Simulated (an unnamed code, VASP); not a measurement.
## LaB6 in VASP and in the unnamed code

INCAR

```
PREC = Accurate
ENCUT = 500
EDIFF = 1E-7
ISMEAR = -1
SIGMA = 0.15
LREAL = F
LASPH = T
NELM = 200
ALGO = Normal
ISIF = 3
LWAVE = F
LCHARG = F
IBRION = 2
NSW = 80
EDIFFG = -0.001
GGA_COMPAT = F
NELMIN = 4
LMAXMIX = 6
```

Contents of KPOINTS:

```
Automatic mesh
0
Gamma
  8 8 8
```

The input POSCAR:

```
LaB6
1.0
    4.0978464527      0.0000000000      0.0000000000
    0.0000000000      4.0978464527      0.0000000000
    0.0000000000      0.0000000000      4.0978464527
La B
1 6
Direct
    0.0000000000      0.0000000000      0.0000000000
    0.8000760772      0.5000000000      0.5000000000
    0.1999239228      0.5000000000      0.5000000000
    0.5000000000      0.5000000000      0.8000760772
    0.5000000000      0.5000000000      0.1999239228
    0.5000000000      0.1999239228      0.5000000000
    0.5000000000      0.8000760772      0.5000000000
```

Input for the unnamed code:

```yaml
crystal:
  lattice:
    - [4.0978464527, 0.0, 0.0]
    - [0.0, 4.0978464527, 0.0]
    - [0.0, 0.0, 4.0978464527]
  atoms:
    - { symbol: La, position: [0.0, 0.0, 0.0] }
    - { symbol: B, position: [0.8000760772, 0.5, 0.5] }
    - { symbol: B, position: [0.1999239228, 0.5, 0.5] }
    - { symbol: B, position: [0.5, 0.5, 0.8000760772] }
    - { symbol: B, position: [0.5, 0.5, 0.1999239228] }
    - { symbol: B, position: [0.5, 0.1999239228, 0.5] }
    - { symbol: B, position: [0.5, 0.8000760772, 0.5] }
basis:
  ecutwfc: 420
kpoints:
  mp_grid: { grid: [8, 8, 8] }
hamiltonian:
  xc: lda
  pseudopotentials: { kind: paw, paw: { folder: soft_1 } }
scf:
  occupations: { method: fermi_dirac, width: 0.15 }
output:
  forces: true
  stress: true
  eigenvalues: true
  write_density: true
  write_potential: true
  elf: true
  volumetric_format: npy
relax:
  adjacent_minimum: "off"
  f_tol: 0.001
  max_steps: 60
  cell: { stress_tol: 0.01 }
```

Alike in both runs: task relaxation of cell and atoms; functional LDA; k mesh 8 × 8 × 8; occupations fermi-dirac, width 0.15 eV; no spin polarisation.

|  | VASP | unnamed code |
| --- | --- | --- |
| version | VASP 6.6.1 | unnamed code |
| potentials or method | VASP PAW LDA potentials, release 64 (La, B) | scalar-relativistic, plane waves, PAW |
| plane-wave cutoff (eV) | 500 | 420 |
| valence electrons in the cell | 29 | 29 |

|  | VASP | unnamed code | unnamed code less VASP |
| --- | --- | --- | --- |
| gap on the k mesh at the Fermi level, each at its own relaxed structure (eV) | none | none | - |
| relaxed volume (Å³/atom) | 9.84 | 9.84 | -0.009 |
| relaxed length of the cell vector where the two differ most in proportion (Å) | 4.100 | 4.099 | -0.0012 |

The unnamed code warns that its potentials were made for another functional, while VASP's fit it. LDA's correlation is that of Perdew and Zunger in VASP and of Perdew and Wang (1992) in the unnamed code. A gap of «none» marks a metal or a gap that the smearing closes.

Neither program's run includes spin-orbit coupling.

How long it took:

|  | VASP | unnamed code |
| --- | --- | --- |
| wall time | not given | 6.2 s |
| run on | 1 core | 4 threads |
| processor | Intel Xeon 8481C | Arm Neoverse V1 |
| launch command | `mpirun -np 1 vasp_std > vasp.out` | `dft run input.yaml --threads 4 --pin off --max-ram 10240MiB --backend cpu --events-out ev --progress --plain --runs-dir out` |

Each run was timed once on a host shared with other jobs, which can slow it. The unnamed code's time covers its whole relaxation, of 6 steps. The unnamed code was a development build.
